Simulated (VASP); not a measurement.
# SiC3 (P-4m2) in VASP: settings compared, part 2 of 2

VASP 6.6.1. The steps go on from the part before.

## 3. G0W0 quasiparticle levels, LDA

The input, POSCAR:

```
SiC3
1.0
    2.7964006874      0.0000000000      0.0000000000
    0.0000000000      2.7964006874      0.0000000000
    0.0000000000      0.0000000000      4.0900436006
C Si
3 1
Direct
    0.5000000000      0.0000000000      0.7862689761
    0.5000000000      0.5000000000      0.0000000000
    0.0000000000      0.5000000000      0.2137310239
    0.0000000000      0.0000000000      0.5000000000
```

The input, INCAR.step1:

```
PREC     = Accurate       # precision mode
ENCUT    = 500            # plane-wave cutoff, eV
EDIFF    = 1E-8           # SCF threshold, eV
ISMEAR   = 0              # smearing method
SIGMA    = 0.01           # smearing width, eV
LREAL    = F              # projectors in reciprocal space
LASPH    = T              # aspherical terms in the spheres
NELM     = 100            # most SCF steps
ALGO     = Normal         # electronic algorithm
LWAVE    = T              # write WAVECAR
LCHARG   = F              # write CHGCAR
GGA      = CA             # functional
```

The input, INCAR.step2:

```
PREC     = Accurate       # precision mode
ENCUT    = 500            # plane-wave cutoff, eV
EDIFF    = 1E-8           # SCF threshold, eV
ISMEAR   = 0              # smearing method
SIGMA    = 0.01           # smearing width, eV
LREAL    = F              # projectors in reciprocal space
LASPH    = T              # aspherical terms in the spheres
NELM     = 1              # most SCF steps
ALGO     = Exact          # electronic algorithm
LWAVE    = T              # write WAVECAR
LCHARG   = F              # write CHGCAR
GGA      = CA             # functional
NBANDS   = 50             # bands
LOPTICS  = T              # frequency-dependent dielectric function
ISTART   = 1
```

The input, INCAR.step3:

```
PREC     = Accurate       # precision mode
ENCUT    = 500            # plane-wave cutoff, eV
EDIFF    = 1E-8           # SCF threshold, eV
ISMEAR   = 0              # smearing method
SIGMA    = 0.01           # smearing width, eV
LREAL    = F              # projectors in reciprocal space
LASPH    = T              # aspherical terms in the spheres
ALGO     = EVGW0          # electronic algorithm
LWAVE    = F              # write WAVECAR
LCHARG   = F              # write CHGCAR
GGA      = CA             # functional
NELMGW   = 1            
NBANDS   = 50             # bands
ENCUTGW  = 200.0          # cutoff of the response function
NOMEGA   = 48             # frequency points
PRECFOCK = Fast         
ISTART   = 1            
NBANDSGW = 16
```

The input, KPOINTS:

```
Automatic mesh
0
Gamma
  2 2 2
```

Potentials or basis: VASP PAW LDA potentials, release 64 (C_GW, Si_GW).

Command:

```sh
> cat potpaw_LDA.64/C_GW/POTCAR potpaw_LDA.64/Si_GW/POTCAR > POTCAR
> cp INCAR.step1 INCAR
> mpirun -np 1 vasp_std > vasp.out
> cp INCAR.step2 INCAR
> mpirun -np 1 vasp_std > vasp.out
> cp INCAR.step3 INCAR
> mpirun -np 1 vasp_std > vasp.out
```

OUTCAR:

```text
PREC = Accurate
   ENCUT = 500
   EDIFF = 1E-8
   ISMEAR = 0
   LREAL = F
   LASPH = T
   GGA = CA
   NELMGW = 1
   ENCUTGW = 200.0
   PRECFOCK = Fast
   ISTART = 1

 ion  position               nearest neighbor table
   1  0.500  0.000  0.786-   2 1.65   2 1.65   4 1.82   4 1.82
   2  0.500  0.500  0.000-   1 1.65   3 1.65   1 1.65   3 1.65
   3  0.000  0.500  0.214-   2 1.65   2 1.65   4 1.82   4 1.82
   4  0.000  0.000  0.500-   1 1.82   3 1.82   3 1.82   1 1.82

  LATTYP: Found a simple tetragonal cell.
 ALAT       =     2.7964006874
 C/A-ratio  =     1.4626099969

  Lattice vectors:

 A1 = (   2.7964006874,   0.0000000000,   0.0000000000)
 A2 = (   0.0000000000,   2.7964006874,   0.0000000000)
 A3 = (   0.0000000000,   0.0000000000,   4.0900436006)

Analysis of symmetry for initial positions (statically):
=====================================================================
 Subroutine PRICEL returns:
 Original cell was already a primitive cell.

 Routine SETGRP: Setting up the symmetry group for a
 simple tetragonal supercell.

 Subroutine GETGRP returns: Found  8 space group operations
 (whereof  8 operations were pure point group operations)
 out of a pool of 16 trial point group operations.

The static configuration has the point symmetry D_2d.

Analysis of symmetry for dynamics (positions and initial velocities):
=====================================================================
 Subroutine PRICEL returns:
 Original cell was already a primitive cell.

 Routine SETGRP: Setting up the symmetry group for a
 simple tetragonal supercell.

 Subroutine GETGRP returns: Found  8 space group operations
 (whereof  8 operations were pure point group operations)
 out of a pool of 16 trial point group operations.

The dynamic configuration has the point symmetry D_2d.

 Subroutine INISYM returns: Found  8 space group operations
 (whereof  8 operations are pure point group operations),
 and found     1 'primitive' translations

----------------------------------------------------------------------------------------

                                     Primitive cell

  volume of cell :      31.9836

  direct lattice vectors                    reciprocal lattice vectors
     2.796400687  0.000000000  0.000000000     0.357602544  0.000000000  0.000000000
     0.000000000  2.796400687  0.000000000     0.000000000  0.357602544  0.000000000
     0.000000000  0.000000000  4.090043601     0.000000000  0.000000000  0.244496171

  length of vectors
     2.796400687  2.796400687  4.090043601     0.357602544  0.357602544  0.244496171

  position of ions in fractional coordinates (direct lattice)
     0.500000000  0.000000000  0.786268976
     0.500000000  0.500000000  0.000000000
     0.000000000  0.500000000  0.213731024
     0.000000000  0.000000000  0.500000000

  ion indices of the primitive-cell ions
   primitive index   ion index
                 1           1
                 2           2
                 3           3
                 4           4

----------------------------------------------------------------------------------------

 KPOINTS: Automatic mesh

Automatic generation of k-mesh.
 Grid dimensions read from file:
 generate k-points for:    2    2    2

 Generating k-lattice:

  Cartesian coordinates                     Fractional coordinates (reciprocal lattice)
     0.178801272  0.000000000  0.000000000     0.500000000  0.000000000  0.000000000
     0.000000000  0.178801272  0.000000000     0.000000000  0.500000000  0.000000000
     0.000000000  0.000000000  0.122248086     0.000000000  0.000000000  0.500000000

  Length of vectors
     0.178801272  0.178801272  0.122248086

  Shift w.r.t. Gamma in fractional coordinates (k-lattice)
     0.000000000  0.000000000  0.000000000

 Subroutine IBZKPT returns following result:
 ===========================================

 Found      6 irreducible k-points:

 Following reciprocal coordinates:
            Coordinates               Weight
  0.000000  0.000000  0.000000      1.000000
  0.500000  0.000000  0.000000      2.000000
  0.500000  0.500000  0.000000      1.000000
  0.000000  0.000000  0.500000      1.000000
  0.500000  0.000000  0.500000      2.000000
  0.500000  0.500000  0.500000      1.000000
   k-points           NKPTS =      6   k-points in BZ     NKDIM =      8   number of bands    NBANDS=     50
   number of dos      NEDOS =    301   number of ions     NIONS =      4
   total plane-waves  NPLWV =  12000
   dimension x,y,z NGX =    20 NGY =   20 NGZ =   30
   dimension x,y,z NGXF=    40 NGYF=   40 NGZF=   60
   ions per type =               3   1
   NGX,Y,Z   is equivalent  to a cutoff of  11.89, 11.89, 12.19 a.u.
   NGXF,Y,Z  is equivalent  to a cutoff of  23.78, 23.78, 24.39 a.u.
 SYSTEM =  unknown system
   PREC   = accura    normal or accurate (medium, high low for compatibility)
   ISTART =      1    job   : 0-new  1-cont  2-samecut
   ICHARG =      0    charge: 1-file 2-atom 10-const
   ISPIN  =      1    spin polarized calculation?
   LNONCOLLINEAR =      F non collinear calculations
   LSORBIT =      F    spin-orbit coupling
   LASPH  =      T    aspherical Exc in radial PAW
   ENCUT  =  500.0 eV  36.75 Ry    6.06 a.u.   5.10  5.10  7.46*2*pi/ulx,y,z
   NELM   =     60;   NELMIN=  2; NELMDL=  0     # of ELM steps
   EDIFF  = 0.1E-07   stopping-criterion for ELM
   LREAL  =      F    real-space projection
   EDIFFG = 0.1E-06   stopping-criterion for IOM
   NSW    =      0    number of steps for IOM
   IBRION =     -1    ionic relax: 0-MD 1-quasi-New 2-CG
   NFREE  =      0    steps in history (QN), initial steepest desc. (CG)
   ISIF   =      0    stress and relaxation
   ISYM   =      3    0-nonsym 1-usesym 2-fastsym
   POTIM  = 0.5000    time-step for ionic-motion
   TEBEG  =    0.0;   TEEND  =   0.0 temperature during run
   PSTRESS=    0.0 pullay stress
   NELECT =      16.0000    total number of electrons
   NUPDOWN=      -1.0000    fix difference up-down
   EMIN   =  10.00;   EMAX   =-10.00  energy-range for DOS
   EFERMI =   0.00;   METHOD = LEGACY
   ISMEAR =     0;   SIGMA  =   0.01  broadening in eV -4-tet -1-fermi 0-gaus
   EFERMI_NEDOS =   21; number of points for ismear=-14 and -15
   IALGO  =     38    algorithm
   IMIX   =      4    mixing-type and parameters
     AMIX     =   0.40;   BMIX     =  1.00
     AMIX_MAG =   1.60;   BMIX_MAG =  1.00
  volume/ion in A,a.u.               =       8.00        53.96
  Fermi-wavevector in a.u.,A,eV,Ry     =   1.299589  2.455866 22.979297  1.688931
  Thomas-Fermi vector in A             =   2.430843
   LORBIT       =      0    0 simple, 1 ext, 2 COOP (PROOUT), +10 PAW based schemes
   GGA     = CA    functional components
   LHFCALC =     T    Hartree Fock is set to
   PRECFOCK=fast      Normal, Fast or Accurate (Low or Medium for compatibility)
   ENCUT4O =  -1.0   cutoff for four orbital integrals eV
   NKREDX  =     1    reduce k-point grid by
   NKREDY  =     1    reduce k-point grid by
   NKREDZ  =     1    reduce k-point grid by
   AEXX    =    1.0000 exact exchange contribution
   HFSCREEN=    0.0000 screening length (either q_TF or 0.3 A-1)
   HFSCREENC=   0.0000 screening length for correlation (either q_TF or 0.3 A-1)
   ENCUTFOCK=  -1.0 apply spherical cutoff to Coloumb kernel
   IVDW    =     0    specifies the selected vdW correction
   LEPSILON=     F    determine dielectric tensor
   LRPA    =     F    only Hartree local field effects (RPA)
   LRPAFORCE           =     F    calculate RPA forces
   ENCUTGW             = 200.0    cutoff for response function in eV
   ENCUTGWSOFT         = 160.0    soft cutoff for Coulomb kernel in GW response function in eV
   ENCUTLF             =  -1.0    cutoff for local field effects
   NELMGW              =     1    number of iterations in solving QP/BSE equation
   NELMHF              =     1    number of iterations in the inner HF iteration
   NKREDLFX            =     1    NKREDLFY  =   1   NKREDLFZ  =   1
 non-spin polarized calculation
 Gauss-broadening in eV      SIGMA  =   0.01
  energy-cutoff  :      500.00
  volume of cell :       31.98
 maximum number of plane-waves:       824
  NGX = 12; NGY = 12; NGZ = 18
   NGX = 11   NGY = 11   NGZ = 15
 maximum number of plane-waves:       216

 QP shifts <psi_nk| G(iteration)W_0 |psi_nk>: iteration 1
 for sc-GW calculations column KS-energies equals QP-energies in previous step
 and V_xc(KS)=  KS-energies - (<T + V_ion + V_H > + <T+V_H+V_ion>^1  + <V_x>^1)

 k-point   1 :       0.0000    0.0000    0.0000
  band No.  KS-energies  QP-energies   sigma(KS)   V_xc(KS)     V^pw_x(r,r')   Z            occupation Imag(sigma)

      1      -9.2483     -10.2481     -15.1181     -13.7706     -23.2637       0.7420       2.0000       1.5649
      2      -2.5656      -3.2389     -15.5049     -14.6202     -21.9811       0.7611       2.0000       0.8404
      3      -1.4954      -2.0436     -14.4385     -13.7077     -19.9837       0.7502       2.0000       0.5224
      4       3.9308       3.7214     -15.3769     -15.1038     -19.8996       0.7666       2.0000       0.2150
      5       3.9308       3.7214     -15.3769     -15.1038     -19.8996       0.7666       2.0000       0.2150
      6       8.6899       8.8384     -15.3934     -15.5800     -18.0785       0.7959       2.0000       0.0980
[... 8 lines left out ...]
     15      22.6183      23.8722     -11.8758     -13.5061      -4.9661       0.7691       0.0000      -0.5450
     16      23.8646      25.4813     -12.8597     -15.0021      -5.5317       0.7546       0.0000      -0.6087
[... 84 lines left out ...]
      1      -2.7435      -3.4241     -15.9988     -15.1101     -22.1510       0.7658       2.0000       0.6330
      2      -2.0016      -2.7063     -15.9786     -15.0582     -22.2864       0.7656       2.0000       0.7946
      3      -2.0016      -2.7063     -15.9786     -15.0582     -22.2864       0.7656       2.0000       0.7946
      4       1.9080       1.7325     -14.3150     -14.0884     -18.3093       0.7744       2.0000       0.2425
      5       2.1163       1.6644     -14.1425     -13.5566     -18.8233       0.7711       2.0000       0.3845
      6       2.5452       2.2694     -13.9565     -13.6037     -17.8170       0.7817       2.0000       0.2288
[... 8 lines left out ...]
     15      19.0392      20.5074     -12.2464     -14.1237      -6.6097       0.7821       0.0000      -0.2891
     16      21.5700      22.6504     -10.7078     -12.0463      -5.1990       0.8072       0.0000      -0.2925
```

It took 20 s on 1 thread of Intel Xeon 6975P-C, shared host; peak memory 0.25 GiB.

Results:

```
Band gap on the k mesh, mean-field level : 1.37 eV, indirect (least direct gap 1.66 eV)
Quasiparticle gap                        : 2.00 eV
Least direct quasiparticle gap           : 2.50 eV
```

Caveat: the k points lie up to 1.12 Å⁻¹ apart; bands, screening cutoff and mesh are small and nothing is extrapolated, so the quasiparticle values aren't converged. A k mesh can miss the band edges.

## 4. G0W0 quasiparticle levels, PBEsol

POSCAR is that of step 3.

The input, INCAR.step1:

```
SYSTEM = SiC3
  PREC = Accurate
  ENCUT = 500
  EDIFF = 1E-8
  ISMEAR = 0
  SIGMA = 0.01
  LREAL = .FALSE.
  LASPH = .TRUE.
  NELM = 80
  ALGO = Normal
  LWAVE = .TRUE.
  LCHARG = .FALSE.
  GGA = PS
```

The input, INCAR.step2:

```
SYSTEM = SiC3
  PREC = Accurate
  ENCUT = 500
  EDIFF = 1E-8
  ISMEAR = 0
  SIGMA = 0.01
  LREAL = .FALSE.
  LASPH = .TRUE.
  NELM = 1
  ALGO = Exact
  LWAVE = .TRUE.
  LCHARG = .FALSE.
  GGA = PS
  NBANDS = 38
  LOPTICS = .TRUE.
  ISTART = 1
```

The input, INCAR.step3:

```
SYSTEM = SiC3
  PREC = Accurate
  ENCUT = 500
  EDIFF = 1E-8
  ISMEAR = 0
  SIGMA = 0.01
  LREAL = .FALSE.
  LASPH = .TRUE.
  ALGO = EVGW0
  LWAVE = .FALSE.
  LCHARG = .FALSE.
  GGA = PS
  NELMGW = 1
  NBANDS = 38
  ENCUTGW = 60.0
  NOMEGA = 48
  PRECFOCK = Fast
  ISTART = 1
  NBANDSGW = 16
```

The input, KPOINTS:

```
Automatic mesh
0
G
  2 2 2
  0 0 0
```

Potentials or basis: VASP PAW PBE potentials, release 64 (C_GW, Si_GW).

Command:

```sh
> cat potpaw_PBE.64/C_GW/POTCAR potpaw_PBE.64/Si_GW/POTCAR > POTCAR
> cp INCAR.step1 INCAR
> mpirun -np 1 vasp_std > vasp.out
> cp INCAR.step2 INCAR
> mpirun -np 1 vasp_std > vasp.out
> cp INCAR.step3 INCAR
> mpirun -np 1 vasp_std > vasp.out
```

OUTCAR:

```text
SYSTEM = SiC3
   PREC = Accurate
   ENCUT = 500
   EDIFF = 1E-8
   ISMEAR = 0
   LREAL = .FALSE.
   LASPH = .TRUE.
   GGA = PS
   NELMGW = 1
   ENCUTGW = 60.0
   PRECFOCK = Fast
   ISTART = 1

 ion  position               nearest neighbor table
   1  0.500  0.000  0.786-   2 1.65   2 1.65   4 1.82   4 1.82
   2  0.500  0.500  0.000-   1 1.65   3 1.65   1 1.65   3 1.65
   3  0.000  0.500  0.214-   2 1.65   2 1.65   4 1.82   4 1.82
   4  0.000  0.000  0.500-   1 1.82   3 1.82   3 1.82   1 1.82

  LATTYP: Found a simple tetragonal cell.
[... 162 lines left out ...]
   ENCUTLF             =  -1.0    cutoff for local field effects
   NELMGW              =     1    number of iterations in solving QP/BSE equation
   NELMHF              =     1    number of iterations in the inner HF iteration
   NKREDLFX            =     1    NKREDLFY  =   1   NKREDLFZ  =   1
 non-spin polarized calculation
 Gauss-broadening in eV      SIGMA  =   0.01
  energy-cutoff  :      500.00
  volume of cell :       31.98
 maximum number of plane-waves:       824
  NGX = 12; NGY = 12; NGZ = 18
   NGX = 11   NGY = 11   NGZ = 15
 maximum number of plane-waves:        44
 NGX is ok and might be reduce to     8

 QP shifts <psi_nk| G(iteration)W_0 |psi_nk>: iteration 1
 for sc-GW calculations column KS-energies equals QP-energies in previous step
 and V_xc(KS)=  KS-energies - (<T + V_ion + V_H > + <T+V_H+V_ion>^1  + <V_x>^1)

 k-point   1 :       0.0000    0.0000    0.0000
  band No.  KS-energies  QP-energies   sigma(KS)   V_xc(KS)     V^pw_x(r,r')   Z            occupation Imag(sigma)

      1      -9.4171     -10.2122     -14.8198     -13.7464     -23.3165       0.7408       2.0000       1.5901
      2      -2.7268      -3.1672     -15.1591     -14.5779     -22.0331       0.7576       2.0000       0.8033
      3      -1.5954      -1.9799     -14.0942     -13.5834     -19.9881       0.7525       2.0000       0.5287
      4       3.8873       3.8660     -14.9273     -14.8998     -19.8965       0.7719       2.0000       0.2364
      5       3.8873       3.8660     -14.9273     -14.8998     -19.8965       0.7719       2.0000       0.2364
      6       8.6765       9.0997     -14.8004     -15.3263     -18.0431       0.8047       2.0000       0.1153
[... 95 lines left out ...]
      2      -2.1736      -2.6220     -15.6014     -15.0160     -22.3337       0.7660       2.0000       0.7697
      3      -2.1736      -2.6220     -15.6014     -15.0160     -22.3337       0.7660       2.0000       0.7697
      4       1.8548       1.8202     -13.9420     -13.8975     -18.2864       0.7781       2.0000       0.2643
      5       2.0737       1.7708     -13.7679     -13.3766     -18.8149       0.7743       2.0000       0.3963
      6       2.4918       2.3425     -13.6126     -13.4217     -17.8010       0.7825       2.0000       0.2459
[... 8 lines left out ...]
     15      19.1038      20.6560     -11.8468     -13.8095      -6.5714       0.7909       0.0000      -0.2660
     16      21.5963      22.7256     -10.4429     -11.8344      -5.2162       0.8116       0.0000      -0.2830
```

OUTCAR.step1:

```text
SYSTEM = SiC3
   PREC = Accurate
   ENCUT = 500
   EDIFF = 1E-8
   ISMEAR = 0
   LREAL = .FALSE.
   LASPH = .TRUE.
   NELM = 80
[... 296 lines left out ...]
      1.39820      1.39820      0.00000         0.000000      0.000000      0.000000
      0.00000      1.39820      0.87417         0.000000      0.000000     -0.453907
      0.00000      0.00000      2.04502         0.000000      0.000000      0.000000
 -----------------------------------------------------------------------------------
    total drift:                                0.000000      0.000000     -0.000000

  FREE ENERGIE OF THE ION-ELECTRON SYSTEM (eV)
  ---------------------------------------------------
  free  energy   TOTEN  =       -30.8751621625 eV

  energy  without entropy=      -30.8751621625  energy(sigma->0) =      -30.87516216
```

Wall time 29 s (1 thread of Intel Xeon Platinum 8375C at 2.90GHz (Ice Lake), shared host); peak memory 0.24 GiB.

Results:

| Property | Result |
| --- | --- |
| Band gap on the k mesh, mean-field level | 1.31 eV, indirect (least direct gap 1.60 eV) |
| Quasiparticle gap | 1.70 eV |
| Least direct quasiparticle gap | 2.26 eV |

Caveat: the k points lie up to 1.12 Å⁻¹ apart; bands, screening cutoff and mesh are small and nothing is extrapolated, so the quasiparticle values aren't converged.
